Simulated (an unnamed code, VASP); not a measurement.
**Two plane-wave programs on Re**

Contents of INCAR:

```
PREC = Accurate
ENCUT = 520
EDIFF = 1E-6
ISMEAR = -1
SIGMA = 0.1
LREAL = False
LASPH = True
NELM = 60
ALGO = Normal
ISIF = 2
LWAVE = False
LCHARG = False
GGA = CA
NBANDS = 10
```

KPOINTS

```
Automatic mesh
0
Gamma
  16 16 16
```

The input POSCAR:

```
Re
1.0
   -1.5549495953      1.5549495953      1.5549495953
    1.5549495953     -1.5549495953      1.5549495953
    1.5549495953      1.5549495953     -1.5549495953
Re
1
Direct
    0.0000000000      0.0000000000      0.0000000000
```

Input for the unnamed code:

```yaml
crystal:
  lattice:
    - [-1.5549495953, 1.5549495953, 1.5549495953]
    - [1.5549495953, -1.5549495953, 1.5549495953]
    - [1.5549495953, 1.5549495953, -1.5549495953]
  atoms:
    - { symbol: Re, position: [0.0, 0.0, 0.0] }
hamiltonian:
  xc: lda
  pseudopotentials:
    kind: paw
    paw:
      Re: "pseudopotentials/Re.paw"
basis:
  ecutwfc: 420
  fft_grid_basis: typed
kpoints:
  mp_grid: { grid: [16, 16, 16], shift: [0, 0, 0] }
magnetization:
  spin_polarized: false
scf:
  occupations: { method: fermi_dirac, width: 0.1 }
  lower_state_search: "off"
output:
  stress: true
```

Alike in both runs: task single point; functional LDA; k mesh 16 × 16 × 16; occupations fermi-dirac, width 0.1 eV; no spin polarisation.

|  | VASP | unnamed code |
| --- | --- | --- |
| version | VASP 6.6.1 | unnamed code |
| potentials or method | VASP PAW LDA potentials, release 64 (Re), cutoff 520 eV | plane waves (420 eV) with PAW, scalar-relativistic |
| valence electrons in the cell | 7 | 15 |

```tsv
	VASP	unnamed code	unnamed code less VASP
pressure (GPa)	-12.8	-13.9	-1.02
```

LDA's correlation is that of Perdew and Zunger in VASP and of Perdew and Wang (1992) in the unnamed code. VASP's potentials hold 7 valence electrons a cell and the unnamed code's 15, so a difference there can come from the potentials and not from the codes.

Neither program's run includes spin-orbit coupling.

Cost of the runs:

|  | unnamed code | VASP |
| --- | --- | --- |
| wall time | 0.92 s | not given |
| run on | 2 threads | 1 core |
| processor | Arm Neoverse V1 | Intel Xeon Platinum 8488C (Sapphire Rapids) |
| launch command | not recorded | `mpirun -np 1 vasp_std > vasp.out` |

Each time is that of a single run on a host shared with other jobs, which can slow it. A run may also have computed things that aren't shown. The unnamed code was a development build.
